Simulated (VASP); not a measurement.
# BPF2 in VASP: relaxation of the atoms with PBE+D3(BJ)

Aim: the relaxation of the atoms of BPF2 with PBE+D3(BJ).

All numbers are computed with VASP 6.6.1; they aren't measurements. Logs are shortened: lines on timing, memory, paths and dates and some standing lists are left out, and cuts for length are marked.

### Step 1. The cell of the first run

The cell holds a slab with vacuum, 4 atoms: a = 3.509 Å, b = 3.509 Å, c = 32.000 Å, α = 90.00°, β = 90.00°, γ = 120.00°.

### Step 2. Relaxation of the atoms, PBE+D3(BJ) (biaxial strain +0.070)

Input file INCAR:

```
SYSTEM = BPF2
  PREC = Accurate
  ENCUT = 520
  EDIFF = 1E-7
  ISMEAR = 0
  SIGMA = 0.02
  LREAL = .False.
  LASPH = .True.
  NELM = 120
  ALGO = Normal
  ISIF = 2
  LWAVE = .False.
  LCHARG = .False.
  LDIPOL = .True.
  IDIPOL = 3
  DIPOL = 0.5 0.5 0.498
  GGA = PE
  IVDW = 12
  IBRION = 2
  NSW = 60
  EDIFFG = -0.01
  GGA_COMPAT = .False.
  NELMIN = 4
  NELMDL = -8
```

Input file KPOINTS:

```
regular mesh
0
Gamma
  9 9 1
  0 0 0
```

Input file POSCAR:

```
BPF2
1.0
    3.5091369725      0.0000000000      0.0000000000
   -1.7545684863      3.0390017636      0.0000000000
    0.0000000000      0.0000000000     32.0000000000
B P F
1 1 2
Direct
    0.3333333333      0.6666666667      0.5097201517
    0.6666666667      0.3333333333      0.4901146376
    0.3333333333      0.6666666667      0.5530264581
    0.6666666667      0.3333333333      0.4399512526
```

Potentials or basis: VASP PAW PBE potentials, release 64 (B, P, F).

Launch:

```bash
$ cat potpaw_PBE.64/B/POTCAR potpaw_PBE.64/P/POTCAR potpaw_PBE.64/F/POTCAR > POTCAR
$ mpirun -np 1 vasp_std > vasp.out
```

OUTCAR:

```text
SYSTEM = BPF2
   PREC = Accurate
   ENCUT = 520
   EDIFF = 1E-7
   ISMEAR = 0
   LREAL = .False.
   LASPH = .True.
   NELM = 120
   ISIF = 2
   GGA = PE
   IVDW = 12
   IBRION = 2
   NSW = 60
   EDIFFG = -0.01
   NELMIN = 4
   NELMDL = -8
 IVDW          = 12

 ion  position               nearest neighbor table
   1  0.333  0.667  0.510-   3 1.39   2 2.12   2 2.12   2 2.12
   2  0.667  0.333  0.490-   4 1.61   1 2.12   1 2.12   1 2.12
   3  0.333  0.667  0.553-   1 1.39
   4  0.667  0.333  0.440-   2 1.61

  LATTYP: Found a hexagonal cell.
 ALAT       =     3.5091369725
 C/A-ratio  =     9.1190512798

  Lattice vectors:

 A1 = (   3.5091369725,   0.0000000000,   0.0000000000)
 A2 = (  -1.7545684863,   3.0390017636,   0.0000000000)
 A3 = (   0.0000000000,   0.0000000000,  32.0000000000)

Analysis of symmetry for initial positions (statically):
=====================================================================
 Subroutine PRICEL returns:
 Original cell was already a primitive cell.

 Routine SETGRP: Setting up the symmetry group for a
 hexagonal supercell.

 Subroutine GETGRP returns: Found  6 space group operations
 (whereof  6 operations were pure point group operations)
 out of a pool of 24 trial point group operations.

The static configuration has the point symmetry C_3v.

Analysis of symmetry for dynamics (positions and initial velocities):
=====================================================================
 Subroutine PRICEL returns:
 Original cell was already a primitive cell.

 Routine SETGRP: Setting up the symmetry group for a
 hexagonal supercell.

 Subroutine GETGRP returns: Found  6 space group operations
 (whereof  6 operations were pure point group operations)
 out of a pool of 24 trial point group operations.

The dynamic configuration has the point symmetry C_3v.

 Subroutine INISYM returns: Found  6 space group operations
 (whereof  6 operations are pure point group operations),
 and found     1 'primitive' translations

----------------------------------------------------------------------------------------

                                     Primitive cell

  volume of cell :     341.2568

  direct lattice vectors                    reciprocal lattice vectors
     3.509136972  0.000000000  0.000000000     0.284970352  0.164527710  0.000000000
    -1.754568486  3.039001764  0.000000000     0.000000000  0.329055419  0.000000000
     0.000000000  0.000000000 32.000000000     0.000000000  0.000000000  0.031250000

  length of vectors
     3.509136972  3.509136973 32.000000000     0.329055419  0.329055419  0.031250000

  position of ions in fractional coordinates (direct lattice)
     0.333333333  0.666666667  0.509720152
     0.666666667  0.333333333  0.490114638
     0.333333333  0.666666667  0.553026458
     0.666666667  0.333333333  0.439951253

  ion indices of the primitive-cell ions
   primitive index   ion index
                 1           1
                 2           2
                 3           3
                 4           4

----------------------------------------------------------------------------------------

 KPOINTS: regular mesh

Automatic generation of k-mesh.
 Grid dimensions read from file:
 generate k-points for:    9    9    1

 Generating k-lattice:

  Cartesian coordinates                     Fractional coordinates (reciprocal lattice)
     0.031663372  0.018280857  0.000000000     0.111111111  0.000000000  0.000000000
     0.000000000  0.036561713  0.000000000     0.000000000  0.111111111  0.000000000
     0.000000000  0.000000000  0.031250000     0.000000000  0.000000000  1.000000000

  Length of vectors
     0.036561713  0.036561713  0.031250000

  Shift w.r.t. Gamma in fractional coordinates (k-lattice)
     0.000000000  0.000000000  0.000000000

 Subroutine IBZKPT returns following result:
 ===========================================

 Found     12 irreducible k-points:

 Following reciprocal coordinates:
            Coordinates               Weight
  0.000000  0.000000  0.000000      1.000000
  0.111111  0.000000  0.000000      6.000000
  0.222222  0.000000  0.000000      6.000000
  0.333333 -0.000000  0.000000      6.000000
  0.444444  0.000000  0.000000      6.000000
  0.111111  0.111111  0.000000      6.000000
  0.222222  0.111111  0.000000     12.000000
  0.333333  0.111111  0.000000     12.000000
  0.444444  0.111111  0.000000      6.000000
  0.222222  0.222222  0.000000      6.000000
  0.333333  0.222222  0.000000     12.000000
  0.333333  0.333333  0.000000      2.000000
   k-points           NKPTS =     12   k-points in BZ     NKDIM =     12   number of bands    NBANDS=     15
   number of dos      NEDOS =    301   number of ions     NIONS =      4
   total plane-waves  NPLWV = 188160
   dimension x,y,z NGX =    28 NGY =   28 NGZ =  240
   dimension x,y,z NGXF=    56 NGYF=   56 NGZF=  480
   ions per type =               1   1   2
   NGX,Y,Z   is equivalent  to a cutoff of  13.27, 13.27, 12.47 a.u.
   NGXF,Y,Z  is equivalent  to a cutoff of  26.53, 26.53, 24.94 a.u.
 SYSTEM =  BPF2
   PREC   = accura    normal or accurate (medium, high low for compatibility)
   ISTART =      0    job   : 0-new  1-cont  2-samecut
   ICHARG =      2    charge: 1-file 2-atom 10-const
   ISPIN  =      1    spin polarized calculation?
   LNONCOLLINEAR =      F non collinear calculations
   LSORBIT =      F    spin-orbit coupling
   LASPH  =      T    aspherical Exc in radial PAW
   ENCUT  =  520.0 eV  38.22 Ry    6.18 a.u.   6.52  6.52 59.50*2*pi/ulx,y,z
   NELM   =    120;   NELMIN=  4; NELMDL= -8     # of ELM steps
   EDIFF  = 0.1E-06   stopping-criterion for ELM
   LREAL  =      F    real-space projection
   EDIFFG = -.1E-01   stopping-criterion for IOM
   NSW    =     60    number of steps for IOM
   IBRION =      2    ionic relax: 0-MD 1-quasi-New 2-CG
   NFREE  =      1    steps in history (QN), initial steepest desc. (CG)
   ISIF   =      2    stress and relaxation
   ISYM   =      2    0-nonsym 1-usesym 2-fastsym
   POTIM  = 0.5000    time-step for ionic-motion
   TEBEG  =    0.0;   TEEND  =   0.0 temperature during run
   PSTRESS=    0.0 pullay stress
   NELECT =      22.0000    total number of electrons
   NUPDOWN=      -1.0000    fix difference up-down
   EMIN   =  10.00;   EMAX   =-10.00  energy-range for DOS
   EFERMI =   0.00;   METHOD = LEGACY
   ISMEAR =     0;   SIGMA  =   0.02  broadening in eV -4-tet -1-fermi 0-gaus
   EFERMI_NEDOS =   21; number of points for ismear=-14 and -15
   IALGO  =     38    algorithm
   IMIX   =      4    mixing-type and parameters
     AMIX     =   0.40;   BMIX     =  1.00
     AMIX_MAG =   1.60;   BMIX_MAG =  1.00
  volume/ion in A,a.u.               =      85.31       575.73
  Fermi-wavevector in a.u.,A,eV,Ry     =   0.656430  1.240473  5.862761  0.430901
  Thomas-Fermi vector in A             =   1.727620
   LORBIT       =      0    0 simple, 1 ext, 2 COOP (PROOUT), +10 PAW based schemes
   GGA     = PE    functional components
   LHFCALC =     F    Hartree Fock is set to
   AEXX    =    0.0000 exact exchange contribution
   IVDW    =    12    specifies the selected vdW correction
   LEPSILON=     F    determine dielectric tensor
   LRPA    =     F    only Hartree local field effects (RPA)
 conjugate gradient relaxation of ions
 non-spin polarized calculation
 Gauss-broadening in eV      SIGMA  =   0.02
  energy-cutoff  :      520.00
  volume of cell :      341.26
 maximum number of plane-waves:      9287
 NGX is ok and might be reduce to    28
   NGX = 13   NGY = 13   NGZ =119

 dipolmoment           0.000000      0.000000     -0.000001 electrons x Angstroem

--------------------------------------- Ionic step        1  -------------------------------------------

 number of electron      21.9999994 magnetization

 Free energy of the ion-electron system (eV)
  ---------------------------------------------------
  ext. energy  EPLUGINS =         0.00000000
  ---------------------------------------------------
  free energy    TOTEN  =       -21.91228592 eV

  energy without entropy =      -21.91228592  energy(sigma->0) =      -21.91228592

------------------------ aborting loop because EDIFF is reached ----------------------------------------

 Edisp (eV)   -0.34081

 E8    (eV) :    -0.1215

  FORCE on cell =-STRESS in cart. coord.  units (eV):
  Direction    XX          YY          ZZ          XY          YZ          ZX
  --------------------------------------------------------------------------------------
  -------------------------------------------------------------------------------------
  Total      -3.56894    -3.56894    -0.55049     0.00000     0.00000     0.00000
  in kB     -16.75595   -16.75595    -2.58452     0.00000     0.00000     0.00000
  external pressure =      -12.03 kB  Pullay stress =        0.00 kB
[... 149 lines left out ...]
  energy  without entropy=      -22.2587247385  energy(sigma->0) =      -22.25872474

--------------------------------------- Ionic step        5  -------------------------------------------

 number of electron      21.9999993 magnetization

 dipolmoment           0.000000      0.000000      0.039990 electrons x Angstroem

 Free energy of the ion-electron system (eV)
  ---------------------------------------------------
  ext. energy  EPLUGINS =         0.00000000
  ---------------------------------------------------
  free energy    TOTEN  =       -21.91764528 eV

  energy without entropy =      -21.91764528  energy(sigma->0) =      -21.91764528

 E-fermi :  -5.3014     XC(G=0):  -1.7720

 val. band max:       -5.4637462286   @ k =   0.0000   0.0000   0.0000
 cond. band min:      -4.3346658628   @ k =   0.0000   0.0000   0.0000
 fundamental gap:      1.1290803658
 Fermi energy:        -5.3014416988

 k-point     1 :       0.0000    0.0000    0.0000
  band No.  band energies     occupation
      1     -30.5820      2.00000
      2     -29.6829      2.00000
      3     -17.4409      2.00000
      4     -13.1406      2.00000
      5     -11.4064      2.00000
      6     -10.8154      2.00000
      7     -10.8154      2.00000
      8     -10.0730      2.00000
      9     -10.0730      2.00000
     10      -5.4637      2.00000
     11      -5.4637      2.00000
     12      -4.3347      0.00000
     13      -0.8851      0.00000
     14      -0.8851      0.00000
     15      -0.5684      0.00000
[... 183 lines left out ...]
      1     -30.5125      2.00000
      2     -29.6094      2.00000
      3     -15.8119      2.00000
      4     -13.3891      2.00000
      5     -12.1425      2.00000
      6     -11.9878      2.00000
      7     -11.6485      2.00000
      8     -10.6515      2.00000
      9      -9.4206      2.00000
     10      -9.3578      2.00000
     11      -7.8536      2.00000
     12      -0.7918      0.00000
     13       1.7209      0.00000
     14       1.8857      0.00000
     15       2.0019      0.00000

------------------------ aborting loop because EDIFF is reached ----------------------------------------

 vacuum level on the upper side and lower side of the slab       (xc-potential included)         0.239        -0.440

 Edisp (eV)   -0.34131

 E8    (eV) :    -0.1217

  FORCE on cell =-STRESS in cart. coord.  units (eV):
  Direction    XX          YY          ZZ          XY          YZ          ZX
  --------------------------------------------------------------------------------------
  -------------------------------------------------------------------------------------
  Total      -3.49689    -3.49689    -0.10151     0.00000     0.00000     0.00000
  in kB     -16.41764   -16.41764    -0.47657     0.00000     0.00000     0.00000
  external pressure =      -11.10 kB  Pullay stress =        0.00 kB
[... 19 lines left out ...]
  FREE ENERGIE OF THE ION-ELECTRON SYSTEM (eV)
  ---------------------------------------------------
  free  energy   TOTEN  =       -22.2589564461 eV

  energy  without entropy=      -22.2589564461  energy(sigma->0) =      -22.25895645

 reached required accuracy - stopping structural energy minimisation

 vacuum level on the upper side and lower side of the slab         1.661         0.971
```

Run time: 9.9 min. Hardware: 1 thread of Intel Xeon 8259CL, shared host; peak memory 0.52 GiB.

What came out:

```
Free energy                  : -22.2590 eV
Energy gained by relaxing    : 1.5 meV/atom
Ionic steps                  : 5
Largest force after relaxing : 0.003 eV/Å
Band gap on the k mesh       : 1.13 eV
Dispersion energy per atom   : -0.085 eV
```

Forces on the atoms (eV/Å):
```
B    0.000  0.000 -0.003
P    0.000  0.000 -0.003
F    0.000  0.000  0.003
F    0.000  0.000  0.003
```

Step by step:
```csv
step,energy change (eV),largest force (eV/Å),pressure (GPa)
1,0.0000,0.5022,-1.20
2,0.0042,0.7319,-1.22
3,-0.0035,0.2234,-1.22
4,-0.0056,0.0727,-1.14
5,-0.0059,0.0033,-1.11
```

Final structure:
```xyz
4
Lattice="3.5091 0.0000 0.0000 -1.7546 3.0390 0.0000 0.0000 0.0000 32.0000" Properties=species:S:1:pos:R:3 pbc="T T T"
B     0.0000    2.0260   16.3008
P     1.7546    1.0130   15.6992
F     0.0000    2.0260   17.6820
F     1.7546    1.0130   14.0880
```

Caveat: the cell differs from its parent crystal (biaxial strain +0.070).
